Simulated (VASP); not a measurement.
Write the native input for VASP 6.6.1 that does the following.

| Property | Result |
| --- | --- |
| Task | single point |
| Functional | r2SCAN |
| Potentials or basis | VASP PAW PBE potentials, release 64 (Mn_pv, Ba_sv, Ge_d) |
| Cutoff | 520 eV |
| k mesh | 4 × 4 × 3 |
| Occupations | fermi-dirac, width 0.054 eV |
| Spin | collinear spin, antiferromagnetic start |
| Starting moments | [4.5, -4.5, 0.0, 0.0, 0.0, 0.0] μB |
| Hubbard terms | Mn d U = 4.03 eV, J = 0.74 eV |
| Dipole correction | no |
| LDAUTYPE | 1 |
| Hund's J | 0.74 |
| Further INCAR settings | ALGO = Normal; EDIFF = 1e-07; NBANDS = 50 |

The system is BaMnGe.

```xyz
6
Lattice="4.6006 0.0000 0.0000 0.0000 4.6006 0.0000 0.0000 0.0000 7.9178" Properties=species:S:1:pos:R:3 pbc="T T T"
Mn    0.0000    0.0000    0.0000
Mn    2.3003    2.3003    0.0000
Ba    2.3003    0.0000    5.2730
Ba    0.0000    2.3003    2.6448
Ge    2.3003    0.0000    1.5725
Ge    0.0000    2.3003    6.3453
```

One way to write it, as run:

POSCAR

```
BaMnGe
1.0
    4.6005981243      0.0000000000      0.0000000000
    0.0000000000      4.6005981243      0.0000000000
    0.0000000000      0.0000000000      7.9178305961
Mn Ba Ge
2 2 2
Direct
    0.0000000000      0.0000000000      0.0000000000
    0.5000000000      0.5000000000      0.0000000000
    0.5000000000      0.0000000000      0.6659698776
    0.0000000000      0.5000000000      0.3340301224
    0.5000000000      0.0000000000      0.1986047147
    0.0000000000      0.5000000000      0.8013952853
```

INCAR.step1

```
SYSTEM = BaMnGe
  PREC = Accurate
  ENCUT = 520
  ISMEAR = -1
  SIGMA = 0.054
  LREAL = .False.
  LASPH = .True.
  NELM = 150
  ISPIN = 2
  MAGMOM = 4.5 -4.5 0 0 0 0
  LMAXMIX = 4
  LDAU = .True.
  LDAUTYPE = 1
  LDAUL = 2 -1 -1
  LDAUU = 4.03 0 0
  LDAUJ = 0.74 0 0
  NBANDS = 50
  GGA = PE
  ALGO = Normal
  EDIFF = 1E-4
  LWAVE = .True.
  LCHARG = .False.
```

INCAR.step2

```
SYSTEM = BaMnGe
  PREC = Accurate
  ENCUT = 520
  EDIFF = 1E-7
  ISMEAR = -1
  SIGMA = 0.054
  LREAL = .False.
  LASPH = .True.
  NELM = 150
  ALGO = Normal
  ISIF = 2
  LWAVE = .False.
  LCHARG = .False.
  ISPIN = 2
  MAGMOM = 4.5 -4.5 0 0 0 0
  LORBIT = 11
  LMAXMIX = 4
  LDAU = .True.
  LDAUTYPE = 1
  LDAUL = 2 -1 -1
  LDAUU = 4.03 0 0
  LDAUJ = 0.74 0 0
  LDAUPRINT = 1
  METAGGA = R2SCAN
  LMIXTAU = .True.
  NBANDS = 50
  ISTART = 1
```

KPOINTS

```
regular mesh
0
Gamma
  4 4 3
  0 0 0
```

Potentials or basis: VASP PAW PBE potentials, release 64 (Mn_pv, Ba_sv, Ge_d).

The run is started by

```console
$ cat potpaw_PBE.64/Mn_pv/POTCAR potpaw_PBE.64/Ba_sv/POTCAR potpaw_PBE.64/Ge_d/POTCAR > POTCAR
$ cp INCAR.step1 INCAR
$ mpirun -np 1 vasp_std > vasp.out
$ cp INCAR.step2 INCAR
$ mpirun -np 1 vasp_std > vasp.out
```

Results of the run:

| Property | Result |
| --- | --- |
| Pressure | 0.3 GPa |
| Largest force | 0.060 eV/Å |
| Band gap on the k mesh | zero (filled and empty bands overlap) |
| Net moment | 0.00 μB per cell |
| Site moments | Mn +4.54, -4.54; Ba +0.00; Ge +0.00 μB |
| Valence electrons inside the program's atomic spheres | Mn 11.32; Ba 7.98; Ge 12.37 |

Caveat: the antiferromagnetic order is the one typed at the start, and another may lie lower; the PAW data sets were made with another functional, which shifts forces and pressure a little; spin-orbit coupling is left out, which moves the levels of the heavy elements; the U is typed as a test and isn't derived for this compound.

Wall time 11 min on 1 thread of Intel Xeon 8259CL, with other jobs on the host, peak memory 0.46 GiB.
